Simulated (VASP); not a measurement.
# HfPtSe2S2 (an interface model) in VASP: single point with PBE+D3(BJ)

Aim: the single point of HfPtSe2S2 (an interface model) with PBE+D3(BJ).

All numbers are computed with VASP 6.6.1; they aren't measurements. Logs are shortened: lines on timing, memory, paths and dates and some standing lists are left out, and cuts for length are marked.

## 1. The cell of the first run

The cell holds layers of an interface, 6 atoms: a = 3.662 Å, b = 3.662 Å, c = 23.700 Å, α = 90.00°, β = 90.00°, γ = 120.00°.

## 2. Single point, PBE+D3(BJ)

The input, INCAR:

```
PREC = Accurate
ENCUT = 400
EDIFF = 1E-6
ISMEAR = 0
SIGMA = 0.04
LREAL = F
LASPH = T
NELM = 120
ALGO = Normal
ISIF = 2
LWAVE = F
LCHARG = T
LDIPOL = T
IDIPOL = 3
DIPOL = 0.5 0.5 0.503
GGA = PE
IVDW = 12
LELF = T
LVHAR = T
LVACPOTAV = T
NBANDS = 31
GGA_COMPAT = F
NELMDL = -8
```

The input, KPOINTS:

```
regular mesh
0
Gamma
  12 12 1
```

The input, POSCAR:

```
HfPtSe2S2
1.0
    3.6623875168      0.0000000000      0.0000000000
   -1.8311937584      3.1717206281      0.0000000000
    0.0000000000      0.0000000000     23.7000000000
S Hf Se Pt
2 1 2 1
Direct
    0.3333333333      0.6666666667      0.3214426214
    0.6666666667      0.3333333333      0.4424070439
    0.0000000000      0.0000000000      0.3818969557
    0.0000000000      0.0000000000      0.5668651826
    0.6666666667      0.3333333333      0.6804588145
    0.3333333333      0.6666666667      0.6233850780
```

Potentials or basis: VASP PAW PBE potentials, release 64 (S, Hf_pv, Se, Pt).

Run with:

```
> cat potpaw_PBE.64/S/POTCAR potpaw_PBE.64/Hf_pv/POTCAR potpaw_PBE.64/Se/POTCAR potpaw_PBE.64/Pt/POTCAR > POTCAR
> mpirun -np 1 vasp_std > vasp.out
```

OUTCAR:

```text
PREC = Accurate
   ENCUT = 400
   EDIFF = 1E-6
   ISMEAR = 0
   LREAL = F
   LASPH = T
   NELM = 120
   ISIF = 2
   GGA = PE
   IVDW = 12
   NELMDL = -8
 IVDW          = 12

 ion  position               nearest neighbor table
   1  0.333  0.667  0.321-   3 2.55   3 2.55   3 2.55
   2  0.667  0.333  0.442-   3 2.55   3 2.55   3 2.55
   3  0.000  0.000  0.382-   1 2.55   1 2.55   1 2.55   2 2.55   2 2.55   2 2.55
   4  0.000  0.000  0.567-   6 2.50   6 2.50   6 2.50
   5  0.667  0.333  0.680-   6 2.51   6 2.51   6 2.51
   6  0.333  0.667  0.623-   4 2.50   4 2.50   4 2.50   5 2.51   5 2.51   5 2.51

  LATTYP: Found a hexagonal cell.
 ALAT       =     3.6623875168
 C/A-ratio  =     6.4711885051

  Lattice vectors:

 A1 = (   3.6623875168,   0.0000000000,   0.0000000000)
 A2 = (  -1.8311937584,   3.1717206281,   0.0000000000)
 A3 = (   0.0000000000,   0.0000000000,  23.7000000000)

Analysis of symmetry for initial positions (statically):
=====================================================================
 Subroutine PRICEL returns:
 Original cell was already a primitive cell.

 Routine SETGRP: Setting up the symmetry group for a
 hexagonal supercell.

 Subroutine GETGRP returns: Found  6 space group operations
 (whereof  6 operations were pure point group operations)
 out of a pool of 24 trial point group operations.

The static configuration has the point symmetry C_3v.

Analysis of symmetry for dynamics (positions and initial velocities):
=====================================================================
 Subroutine PRICEL returns:
 Original cell was already a primitive cell.

 Routine SETGRP: Setting up the symmetry group for a
 hexagonal supercell.

 Subroutine GETGRP returns: Found  6 space group operations
 (whereof  6 operations were pure point group operations)
 out of a pool of 24 trial point group operations.

The dynamic configuration has the point symmetry C_3v.

 Subroutine INISYM returns: Found  6 space group operations
 (whereof  6 operations are pure point group operations),
 and found     1 'primitive' translations

----------------------------------------------------------------------------------------

                                     Primitive cell

  volume of cell :     275.3009

  direct lattice vectors                    reciprocal lattice vectors
     3.662387517  0.000000000  0.000000000     0.273045928  0.157643140  0.000000000
    -1.831193758  3.171720628  0.000000000     0.000000000  0.315286281  0.000000000
     0.000000000  0.000000000 23.700000000     0.000000000  0.000000000  0.042194093

  length of vectors
     3.662387517  3.662387517 23.700000000     0.315286281  0.315286281  0.042194093

  position of ions in fractional coordinates (direct lattice)
     0.333333333  0.666666667  0.321442621
     0.666666667  0.333333333  0.442407044
     0.000000000  0.000000000  0.381896956
     0.000000000  0.000000000  0.566865183
     0.666666667  0.333333333  0.680458814
     0.333333333  0.666666667  0.623385078

  ion indices of the primitive-cell ions
   primitive index   ion index
                 1           1
                 2           2
                 3           3
                 4           4
                 5           5
                 6           6

----------------------------------------------------------------------------------------

 KPOINTS: regular mesh

Automatic generation of k-mesh.
 Grid dimensions read from file:
 generate k-points for:   12   12    1

 Generating k-lattice:

  Cartesian coordinates                     Fractional coordinates (reciprocal lattice)
     0.022753827  0.013136928  0.000000000     0.083333333  0.000000000  0.000000000
     0.000000000  0.026273857  0.000000000     0.000000000  0.083333333  0.000000000
     0.000000000  0.000000000  0.042194093     0.000000000  0.000000000  1.000000000

  Length of vectors
     0.026273857  0.026273857  0.042194093

  Shift w.r.t. Gamma in fractional coordinates (k-lattice)
     0.000000000  0.000000000  0.000000000

 Subroutine IBZKPT returns following result:
 ===========================================

 Found     19 irreducible k-points:

 Following reciprocal coordinates:
            Coordinates               Weight
  0.000000  0.000000  0.000000      1.000000
  0.083333  0.000000  0.000000      6.000000
  0.166667  0.000000  0.000000      6.000000
  0.250000  0.000000  0.000000      6.000000
  0.333333  0.000000  0.000000      6.000000
  0.416667 -0.000000  0.000000      6.000000
[... 11 lines left out ...]
  0.333333  0.250000  0.000000     12.000000
  0.333333  0.333333  0.000000      2.000000
   k-points           NKPTS =     19   k-points in BZ     NKDIM =     19   number of bands    NBANDS=     31
   number of dos      NEDOS =    301   number of ions     NIONS =      6
   total plane-waves  NPLWV =  92160
   dimension x,y,z NGX =    24 NGY =   24 NGZ =  160
   dimension x,y,z NGXF=    48 NGYF=   48 NGZF=  320
   ions per type =               2   1   2   1
   NGX,Y,Z   is equivalent  to a cutoff of  10.89, 10.89, 11.22 a.u.
   NGXF,Y,Z  is equivalent  to a cutoff of  21.79, 21.79, 22.45 a.u.
 SYSTEM =  unknown system
   PREC   = accura    normal or accurate (medium, high low for compatibility)
   ISTART =      0    job   : 0-new  1-cont  2-samecut
   ICHARG =      2    charge: 1-file 2-atom 10-const
   ISPIN  =      1    spin polarized calculation?
   LNONCOLLINEAR =      F non collinear calculations
   LSORBIT =      F    spin-orbit coupling
   LASPH  =      T    aspherical Exc in radial PAW
   ENCUT  =  400.0 eV  29.40 Ry    5.42 a.u.   5.97  5.97 38.65*2*pi/ulx,y,z
   NELM   =    120;   NELMIN=  2; NELMDL= -8     # of ELM steps
   EDIFF  = 0.1E-05   stopping-criterion for ELM
   LREAL  =      F    real-space projection
   EDIFFG = 0.1E-04   stopping-criterion for IOM
   NSW    =      0    number of steps for IOM
   IBRION =     -1    ionic relax: 0-MD 1-quasi-New 2-CG
   NFREE  =      0    steps in history (QN), initial steepest desc. (CG)
   ISIF   =      2    stress and relaxation
   ISYM   =      2    0-nonsym 1-usesym 2-fastsym
   POTIM  = 0.5000    time-step for ionic-motion
   TEBEG  =    0.0;   TEEND  =   0.0 temperature during run
   PSTRESS=    0.0 pullay stress
   NELECT =      44.0000    total number of electrons
   NUPDOWN=      -1.0000    fix difference up-down
   EMIN   =  10.00;   EMAX   =-10.00  energy-range for DOS
   EFERMI =   0.00;   METHOD = LEGACY
   ISMEAR =     0;   SIGMA  =   0.04  broadening in eV -4-tet -1-fermi 0-gaus
   EFERMI_NEDOS =   21; number of points for ismear=-14 and -15
   IALGO  =     38    algorithm
   IMIX   =      4    mixing-type and parameters
     AMIX     =   0.40;   BMIX     =  1.00
     AMIX_MAG =   1.60;   BMIX_MAG =  1.00
  volume/ion in A,a.u.               =      45.88       309.64
  Fermi-wavevector in a.u.,A,eV,Ry     =   0.888430  1.678889 10.739185  0.789308
  Thomas-Fermi vector in A             =   2.009859
   LORBIT       =      0    0 simple, 1 ext, 2 COOP (PROOUT), +10 PAW based schemes
   GGA     = PE    functional components
   LHFCALC =     F    Hartree Fock is set to
   AEXX    =    0.0000 exact exchange contribution
   IVDW    =    12    specifies the selected vdW correction
   LEPSILON=     F    determine dielectric tensor
   LRPA    =     F    only Hartree local field effects (RPA)
 non-spin polarized calculation
 Gauss-broadening in eV      SIGMA  =   0.04
  energy-cutoff  :      400.00
  volume of cell :      275.30
 maximum number of plane-waves:      5046
 NGX is ok and might be reduce to    24
   NGX = 11   NGY = 11   NGZ = 77

 dipolmoment           0.000000      0.000000     -0.009393 electrons x Angstroem

 number of electron      43.9999996 magnetization

 dipolmoment           0.000000      0.000000      0.006169 electrons x Angstroem

 Free energy of the ion-electron system (eV)
  ---------------------------------------------------
  ext. energy  EPLUGINS =         0.00000000
  ---------------------------------------------------
  free energy    TOTEN  =       -37.11540875 eV

  energy without entropy =      -37.11540875  energy(sigma->0) =      -37.11540875

 E-fermi :  -0.5640     XC(G=0):  -5.2766

 val. band max:       -0.7388393149   @ k =   0.0833   0.0000   0.0000
 cond. band min:      -0.3700898524   @ k =   0.5000   0.0000   0.0000
 fundamental gap:      0.3687494625
 Fermi energy:        -0.5639888803

 k-point     1 :       0.0000    0.0000    0.0000
  band No.  band energies     occupation
      1     -32.3690      2.00000
      2     -32.2562      2.00000
      3     -32.2562      2.00000
      4     -14.9592      2.00000
      5     -14.4549      2.00000
      6     -13.2685      2.00000
[... 23 lines left out ...]
     30       4.0450      0.00000
     31       4.1093      0.00000

 k-point     2 :       0.0833    0.0000    0.0000
  band No.  band energies     occupation
      1     -32.3667      2.00000
      2     -32.2681      2.00000
      3     -32.2589      2.00000
      4     -14.8811      2.00000
      5     -14.3775      2.00000
      6     -13.2651      2.00000
[... 23 lines left out ...]
     30       4.0150      0.00000
     31       4.3036      0.00000

 k-point     3 :       0.1667    0.0000    0.0000
  band No.  band energies     occupation
      1     -32.3606      2.00000
      2     -32.3003      2.00000
      3     -32.2662      2.00000
      4     -14.6566      2.00000
      5     -14.1599      2.00000
      6     -13.2563      2.00000
[... 533 lines left out ...]
     30       5.2909      0.00000
     31       6.1648      0.00000

 k-point    19 :       0.3333    0.3333    0.0000
  band No.  band energies     occupation
      1     -32.3766      2.00000
      2     -32.3766      2.00000
      3     -32.3310      2.00000
      4     -13.2602      2.00000
      5     -13.1858      2.00000
      6     -13.0668      2.00000
[... 23 lines left out ...]
     30       5.3858      0.00000
     31       6.3213      0.00000

------------------------ aborting loop because EDIFF is reached ----------------------------------------

 Edisp (eV)   -1.92545

 E8    (eV) :    -0.8550

  FORCE on cell =-STRESS in cart. coord.  units (eV):
  Direction    XX          YY          ZZ          XY          YZ          ZX
  --------------------------------------------------------------------------------------
  -------------------------------------------------------------------------------------
  Total      -0.23063    -0.23063    -0.24257     0.00000     0.00000     0.00000
  in kB      -1.34223    -1.34223    -1.41167     0.00000     0.00000     0.00000
  external pressure =       -1.37 kB  Pullay stress =        0.00 kB

 VOLUME and BASIS-vectors are now :
 -----------------------------------------------------------------------------
  energy-cutoff  :      400.00
  volume of cell :      275.30
      direct lattice vectors                 reciprocal lattice vectors
     3.662387517  0.000000000  0.000000000     0.273045928  0.157643140  0.000000000
    -1.831193758  3.171720628  0.000000000     0.000000000  0.315286281  0.000000000
     0.000000000  0.000000000 23.700000000     0.000000000  0.000000000  0.042194093

 POSITION                                       TOTAL-FORCE (eV/Angst)
 -----------------------------------------------------------------------------------
     -0.00000      2.11448      7.61819        -0.000000      0.000000      0.064912
      1.83119      1.05724     10.48505        -0.000000      0.000000     -0.065225
      0.00000      0.00000      9.05096        -0.000000      0.000000      0.000350
      0.00000      0.00000     13.43470         0.000000     -0.000000     -0.001802
      1.83119      1.05724     16.12687         0.000000     -0.000000      0.000941
     -0.00000      2.11448     14.77423        -0.000000     -0.000000      0.000823
 -----------------------------------------------------------------------------------
    total drift:                               -0.000000     -0.000000      0.002069

  FREE ENERGIE OF THE ION-ELECTRON SYSTEM (eV)
  ---------------------------------------------------
  free  energy   TOTEN  =       -39.0408544491 eV

  energy  without entropy=      -39.0408544491  energy(sigma->0) =      -39.04085445

 vacuum level on the upper side and lower side of the slab         4.834         4.732
```

It took 3.7 min on 1 thread of Intel Xeon 8481C, shared host; peak memory 0.36 GiB.

What came out:

* Free energy: -39.0409 eV
* Largest force: 0.065 eV/Å
* Band gap on the k mesh: 0.37 eV (least direct gap 1.09 eV)
* Dispersion energy per atom: -0.321 eV

Forces on the atoms (eV/Å):
```
S    0.000  0.000  0.065
S    0.000  0.000 -0.065
Hf   0.000  0.000  0.000
Se   0.000  0.000 -0.002
Se   0.000  0.000  0.001
Pt   0.000  0.000  0.001
```

Levels at points of the mesh, in eV from the valence-band top:
```csv
k point,band 20,band 21,band 22,band 23,band 24,band 25
"(0.00, 0.00, 0.00)",-0.45,-0.01,-0.01,1.12,1.12,1.91
"(0.50, 0.00, 0.00)",-1.99,-1.78,-1.53,0.37,2.39,2.63
```

Caveat: spin-orbit coupling is left out, which moves the levels of the heavy elements.
